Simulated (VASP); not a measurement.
# Fe (P4/nmm) in VASP: single point with PBE

Aim: the single point of Fe with PBE.

Program: VASP 6.6.1. These are calculated values, not measurements. Logs are shortened: lines on timing, memory, paths and dates and some standing lists are left out, and cuts for length are marked.

**1. The cell of the first run**

The structure is tetragonal, space group P4/nmm (No. 129). Conventional cell: a = 2.866 Å, b = 2.866 Å, c = 2.866 Å, α = 90.00°, β = 90.00°, γ = 90.00°. Within 3.2 Å of Fe (site symmetry 4mm) lie 14 Fe at 2.45 to 2.87 Å.

**2. Single point, PBE, non-collinear spin, typed start**

INCAR reads:

```
PREC = Accurate
ENCUT = 600
EDIFF = 1E-6
ISMEAR = -1
SIGMA = 0.27211386245988
LREAL = F
LASPH = T
NELM = 200
ALGO = Normal
ISIF = 2
LWAVE = F
LCHARG = T
LNONCOLLINEAR = T
MAGMOM = 0 0 2 0.684 0 -1.879
LORBIT = 11
LMAXMIX = 4
GGA = PE
LVHAR = T
NBANDS = 28
GGA_COMPAT = F
```

KPOINTS reads:

```
regular mesh
0
Gamma
  2 2 2
```

POSCAR reads:

```
Fe
1.0
    2.8660000000      0.0000000000      0.0000000000
    0.0000000000      2.8660000000      0.0000000000
    0.0000000000      0.0000000000      2.8660000000
Fe
2
Direct
    0.0000000000      0.0000000000      0.0000000000
    0.5200000000      0.5000000000      0.5000000000
```

Potentials or basis: VASP PAW PBE potentials, release 64 (Fe).

Run with:

```sh
> cat potpaw_PBE.64/Fe/POTCAR > POTCAR
> mpirun -np 1 vasp_ncl > vasp.out
```

OUTCAR:

```text
PREC = Accurate
   ENCUT = 600
   EDIFF = 1E-6
   ISMEAR = -1
   LREAL = F
   LASPH = T
   NELM = 200
   ISIF = 2
   LNONCOLLINEAR = T
   LORBIT = 11
   GGA = PE

 ion  position               nearest neighbor table
   1  0.000  0.000  0.000-   2 2.45   2 2.45   2 2.45   2 2.45   2 2.52   2 2.52   2 2.52   2 2.52

   2  0.520  0.500  0.500-   1 2.45   1 2.45   1 2.45   1 2.45   1 2.52   1 2.52   1 2.52   1 2.52

  LATTYP: Found a simple cubic cell.
 ALAT       =     2.8660000000

  Lattice vectors:

 A1 = (   2.8660000000,   0.0000000000,   0.0000000000)
 A2 = (   0.0000000000,   2.8660000000,   0.0000000000)
 A3 = (   0.0000000000,   0.0000000000,   2.8660000000)

Analysis of symmetry for initial positions (statically):
=====================================================================
 Subroutine PRICEL returns:
 Original cell was already a primitive cell.

 Routine SETGRP: Setting up the symmetry group for a
 simple cubic supercell.

 Subroutine GETGRP returns: Found 16 space group operations
 (whereof  8 operations were pure point group operations)
 out of a pool of 48 trial point group operations.

The static configuration has the point symmetry C_4v.
 The point group associated with its full space group is D_4h.

Analysis of symmetry for dynamics (positions and initial velocities):
=====================================================================
 Subroutine PRICEL returns:
 Original cell was already a primitive cell.

 Routine SETGRP: Setting up the symmetry group for a
 simple cubic supercell.

 Subroutine GETGRP returns: Found 16 space group operations
 (whereof  8 operations were pure point group operations)
 out of a pool of 48 trial point group operations.

The dynamic configuration has the point symmetry C_4v.
 The point group associated with its full space group is D_4h.

Analysis of structural, dynamic, and magnetic symmetry:
=====================================================================
 Subroutine PRICEL returns:
 Original cell was already a primitive cell.

 Routine SETGRP: Setting up the symmetry group for a
 simple cubic supercell.

 Subroutine GETGRP returns: Found  1 space group operations
 (whereof  1 operations were pure point group operations)
 out of a pool of 48 trial point group operations.

The overall configuration has the point symmetry C_1 .

 Subroutine INISYM returns: Found  1 space group operations
 (whereof  1 operations are pure point group operations),
 and found     1 'primitive' translations

----------------------------------------------------------------------------------------

                                     Primitive cell

  volume of cell :      23.5412

  direct lattice vectors                    reciprocal lattice vectors
     2.866000000  0.000000000  0.000000000     0.348918353  0.000000000  0.000000000
     0.000000000  2.866000000  0.000000000     0.000000000  0.348918353  0.000000000
     0.000000000  0.000000000  2.866000000     0.000000000  0.000000000  0.348918353

  length of vectors
     2.866000000  2.866000000  2.866000000     0.348918353  0.348918353  0.348918353

  position of ions in fractional coordinates (direct lattice)
     0.000000000  0.000000000  0.000000000
     0.520000000  0.500000000  0.500000000

  ion indices of the primitive-cell ions
   primitive index   ion index
                 1           1
                 2           2

----------------------------------------------------------------------------------------

 KPOINTS: regular mesh

Automatic generation of k-mesh.
 Grid dimensions read from file:
 generate k-points for:    2    2    2

 Generating k-lattice:

  Cartesian coordinates                     Fractional coordinates (reciprocal lattice)
     0.174459177  0.000000000  0.000000000     0.500000000  0.000000000  0.000000000
     0.000000000  0.174459177  0.000000000     0.000000000  0.500000000  0.000000000
     0.000000000  0.000000000  0.174459177     0.000000000  0.000000000  0.500000000

  Length of vectors
     0.174459177  0.174459177  0.174459177

  Shift w.r.t. Gamma in fractional coordinates (k-lattice)
     0.000000000  0.000000000  0.000000000

 Subroutine IBZKPT returns following result:
 ===========================================

 Found      8 irreducible k-points:

 Following reciprocal coordinates:
            Coordinates               Weight
  0.000000  0.000000  0.000000      1.000000
  0.500000  0.000000  0.000000      1.000000
  0.000000  0.500000  0.000000      1.000000
  0.000000  0.000000  0.500000      1.000000
  0.500000  0.500000  0.000000      1.000000
  0.000000  0.500000  0.500000      1.000000
  0.500000  0.000000  0.500000      1.000000
  0.500000  0.500000  0.500000      1.000000
   k-points           NKPTS =      8   k-points in BZ     NKDIM =      8   number of bands    NBANDS=     28
   number of dos      NEDOS =    301   number of ions     NIONS =      2
   total plane-waves  NPLWV =  13824
   dimension x,y,z NGX =    24 NGY =   24 NGZ =   24
   dimension x,y,z NGXF=    48 NGYF=   48 NGZF=   48
   ions per type =               2
   NGX,Y,Z   is equivalent  to a cutoff of  13.92, 13.92, 13.92 a.u.
   NGXF,Y,Z  is equivalent  to a cutoff of  27.84, 27.84, 27.84 a.u.
 SYSTEM =  unknown system
   PREC   = accura    normal or accurate (medium, high low for compatibility)
   ISTART =      0    job   : 0-new  1-cont  2-samecut
   ICHARG =      2    charge: 1-file 2-atom 10-const
   ISPIN  =      1    spin polarized calculation?
   LNONCOLLINEAR =      T non collinear calculations
   LSORBIT =      F    spin-orbit coupling
   LASPH  =      T    aspherical Exc in radial PAW
   ENCUT  =  600.0 eV  44.10 Ry    6.64 a.u.   5.72  5.72  5.72*2*pi/ulx,y,z
   NELM   =    200;   NELMIN=  2; NELMDL= -5     # of ELM steps
   EDIFF  = 0.1E-05   stopping-criterion for ELM
   LREAL  =      F    real-space projection
   EDIFFG = 0.1E-04   stopping-criterion for IOM
   NSW    =      0    number of steps for IOM
   IBRION =     -1    ionic relax: 0-MD 1-quasi-New 2-CG
   NFREE  =      0    steps in history (QN), initial steepest desc. (CG)
   ISIF   =      2    stress and relaxation
   ISYM   =      2    0-nonsym 1-usesym 2-fastsym
   POTIM  = 0.5000    time-step for ionic-motion
   TEBEG  =    0.0;   TEEND  =   0.0 temperature during run
   PSTRESS=    0.0 pullay stress
   NELECT =      16.0000    total number of electrons
   NUPDOWN=      -1.0000    fix difference up-down
   EMIN   =  10.00;   EMAX   =-10.00  energy-range for DOS
   EFERMI =   0.00;   METHOD = LEGACY
   ISMEAR =    -1;   SIGMA  =   0.27  broadening in eV -4-tet -1-fermi 0-gaus
   EFERMI_NEDOS =   21; number of points for ismear=-14 and -15
   IALGO  =     38    algorithm
   IMIX   =      4    mixing-type and parameters
     AMIX     =   0.40;   BMIX     =  1.00
     AMIX_MAG =   1.60;   BMIX_MAG =  1.00
  volume/ion in A,a.u.               =      11.77        79.43
  Fermi-wavevector in a.u.,A,eV,Ry     =   1.439368  2.720012 28.188298  2.071781
  Thomas-Fermi vector in A             =   2.558232
   LORBIT       =     11    0 simple, 1 ext, 2 COOP (PROOUT), +10 PAW based schemes
   GGA     = PE    functional components
   LHFCALC =     F    Hartree Fock is set to
   AEXX    =    0.0000 exact exchange contribution
   IVDW    =     0    specifies the selected vdW correction
   LEPSILON=     F    determine dielectric tensor
   LRPA    =     F    only Hartree local field effects (RPA)
  energy-cutoff  :      600.00
  volume of cell :       23.54
 maximum number of plane-waves:      1680
 NGX is ok and might be reduce to    24

 number of electron      15.9999992 magnetization       0.0033378      0.0023987      0.0044895

 number of electron      15.9999992 magnetization      -0.0017930     -0.0000813      0.0037285

 number of electron      15.9999992 magnetization      -0.0052764      0.0050109      0.0033853

 Free energy of the ion-electron system (eV)
  ---------------------------------------------------
  ext. energy  EPLUGINS =         0.00000000
  ---------------------------------------------------
  free energy    TOTEN  =       -14.86848147 eV

  energy without entropy =      -13.86349399  energy(sigma->0) =      -14.36598773

 E-fermi :   5.9544     XC(G=0): -12.9129

 val. band max:        5.7391188683   @ k =   0.0000   0.0000   0.5000
 cond. band min:       6.0119003114   @ k =   0.5000   0.0000   0.5000
 fundamental gap:      0.2727814431
 Fermi energy:         5.9543957764

 k-point     1 :       0.0000    0.0000    0.0000
  band No.  band energies     occupation
      1      -2.6763      1.00000
      2      -2.6695      1.00000
      3       1.5137      1.00000
      4       1.5183      1.00000
      5       1.5301      1.00000
      6       1.5336      1.00000
[... 20 lines left out ...]
     27      15.3192      0.00000
     28      15.3288      0.00000

 k-point     2 :       0.5000    0.0000    0.0000
  band No.  band energies     occupation
      1       0.9603      1.00000
      2       0.9641      1.00000
      3       1.5644      1.00000
      4       1.5689      1.00000
      5       2.6388      0.99999
      6       2.6410      0.99999
[... 20 lines left out ...]
     27      22.2827      0.00000
     28      22.2834      0.00000

 k-point     3 :       0.0000    0.5000    0.0000
  band No.  band energies     occupation
      1       0.9687      1.00000
      2       0.9719      1.00000
      3       1.5569      1.00000
      4       1.5606      1.00000
      5       2.6479      0.99999
      6       2.6495      0.99999
[... 20 lines left out ...]
     27      22.3718      0.00000
     28      22.3743      0.00000

 k-point     4 :       0.0000    0.0000    0.5000
  band No.  band energies     occupation
      1       0.9688      1.00000
      2       0.9724      1.00000
      3       1.5564      1.00000
      4       1.5604      1.00000
      5       2.6481      0.99999
      6       2.6496      0.99999
[... 20 lines left out ...]
     27      22.3712      0.00000
     28      22.3751      0.00000

 k-point     5 :       0.5000    0.5000    0.0000
  band No.  band energies     occupation
      1       1.2452      1.00000
      2       1.2478      1.00000
      3       1.3252      1.00000
      4       1.3279      1.00000
      5       2.9092      0.99999
      6       2.9094      0.99999
[... 20 lines left out ...]
     27      13.2701      0.00000
     28      13.2717      0.00000

 k-point     6 :       0.0000    0.5000    0.5000
  band No.  band energies     occupation
      1       1.2475      1.00000
      2       1.2491      1.00000
      3       1.3375      1.00000
      4       1.3390      1.00000
      5       2.9201      0.99999
      6       2.9204      0.99999
[... 20 lines left out ...]
     27      13.2785      0.00000
     28      13.2792      0.00000

 k-point     7 :       0.5000    0.0000    0.5000
  band No.  band energies     occupation
      1       1.2454      1.00000
      2       1.2474      1.00000
      3       1.3256      1.00000
      4       1.3278      1.00000
      5       2.9087      0.99999
      6       2.9092      0.99999
[... 20 lines left out ...]
     27      13.2699      0.00000
     28      13.2714      0.00000

 k-point     8 :       0.5000    0.5000    0.5000
  band No.  band energies     occupation
      1       2.4500      1.00000
      2       2.4511      1.00000
      3       2.4529      1.00000
      4       2.4531      1.00000
      5       2.4549      1.00000
      6       2.4552      1.00000
[... 20 lines left out ...]
     27      14.4670      0.00000
     28      14.4682      0.00000

------------------------ aborting loop because EDIFF is reached ----------------------------------------

  FORCE on cell =-STRESS in cart. coord.  units (eV):
  Direction    XX          YY          ZZ          XY          YZ          ZX
  --------------------------------------------------------------------------------------
  -------------------------------------------------------------------------------------
  Total        1.3154493      1.3859908      1.3859536     -0.0001823      0.0000536     -0.0001511
  in kB       89.5274353     94.3283784     94.3258458     -0.0124102      0.0036478     -0.0102853
  external PRESSURE =      92.7272198 kB  Pullay stress =       0.0000000 kB

 VOLUME and BASIS-vectors are now :
 -----------------------------------------------------------------------------
  energy-cutoff  :      600.00
  volume of cell :       23.54
      direct lattice vectors                 reciprocal lattice vectors
     2.866000000  0.000000000  0.000000000     0.348918353  0.000000000  0.000000000
     0.000000000  2.866000000  0.000000000     0.000000000  0.348918353  0.000000000
     0.000000000  0.000000000  2.866000000     0.000000000  0.000000000  0.348918353

 POSITION                                       TOTAL-FORCE (eV/Angst)
 -----------------------------------------------------------------------------------
      0.00000      0.00000      0.00000         0.330613     -0.000005     -0.000103
      1.49032      1.43300      1.43300        -0.330613      0.000005      0.000103
 -----------------------------------------------------------------------------------
    total drift:                               -0.001125      0.000088     -0.000259

  FREE ENERGIE OF THE ION-ELECTRON SYSTEM (eV)
  ---------------------------------------------------
  free  energy   TOTEN  =       -14.8684814663 eV

  energy  without entropy=      -13.8634939867  energy(sigma->0) =      -14.36598773

 total charge

# of ion       s       p       d       tot
------------------------------------------
    1        0.477   0.525   6.207   7.210
    2        0.477   0.525   6.207   7.210
--------------------------------------------------
tot          0.954   1.051  12.415  14.420

 magnetization (x)

# of ion       s       p       d       tot
------------------------------------------
    1       -0.008  -0.006  -0.377  -0.390
    2        0.007   0.004   0.371   0.383
--------------------------------------------------
tot         -0.000  -0.002  -0.005  -0.007

 magnetization (y)

# of ion       s       p       d       tot
------------------------------------------
    1        0.000   0.001   0.001   0.002
    2        0.000   0.001   0.004   0.006
--------------------------------------------------
tot          0.000   0.002   0.006   0.008

 magnetization (z)

# of ion       s       p       d       tot
------------------------------------------
    1        0.042   0.028   2.106   2.176
    2       -0.042  -0.027  -2.106  -2.175
--------------------------------------------------
tot          0.000   0.002  -0.000   0.002
```

Run time: 3.8 min. Hardware: 1 thread of Intel Xeon 8481C, shared host; peak memory 0.2 GiB.

Results:

```
Free energy                                           : -14.8685 eV
Pressure                                              : 9.3 GPa
Largest force                                         : 0.331 eV/Å
Band gap on the k mesh                                : zero (bands 16 and 17 overlap by 0.55 eV)
Net moment                                            : 0.01 μB per cell
Valence electrons inside the program's atomic spheres : Fe 7.21
```

Forces in eV/Å, atoms in the order of the input:
```
Fe   0.331  0.000  0.000
Fe  -0.331  0.000  0.000
```

Levels at points of the mesh, in eV from the Fermi level:
| k point | band 12 | band 13 | band 14 | band 15 | band 16 | band 17 |
| --- | --- | --- | --- | --- | --- | --- |
| (0.00, 0.00, 0.00) | -2.04 | 0.09 | 0.09 | 0.11 | 0.11 | 1.07 |
| (0.50, 0.00, 0.00) | -1.50 | -1.08 | -1.08 | -0.43 | -0.43 | -0.43 |
| (0.00, 0.50, 0.00) | -1.51 | -1.07 | -1.06 | -0.42 | -0.42 | -0.41 |
| (0.00, 0.00, 0.50) | -1.51 | -1.07 | -1.06 | -0.42 | -0.42 | -0.41 |
| (0.50, 0.50, 0.00) | -0.72 | 0.06 | 0.06 | 0.12 | 0.12 | 0.53 |
| (0.00, 0.50, 0.50) | -0.72 | 0.09 | 0.09 | 0.10 | 0.10 | 0.48 |
| (0.50, 0.00, 0.50) | -0.72 | 0.06 | 0.06 | 0.12 | 0.12 | 0.53 |
| (0.50, 0.50, 0.50) | -2.21 | -1.23 | -1.23 | -1.23 | -1.23 | 1.43 |

Moments on the atoms (μB; x, y, z):
```
Fe  -0.39  0.00  2.18
Fe   0.38  0.01 -2.17
```

Caveat: the k points lie up to 1.10 Å⁻¹ apart, too coarse for converged energies and pressures of a metal; so wide a smearing shifts energies and pressures.

The gap in the log of VASP goes by the Fermi energy; the results here count the filled bands.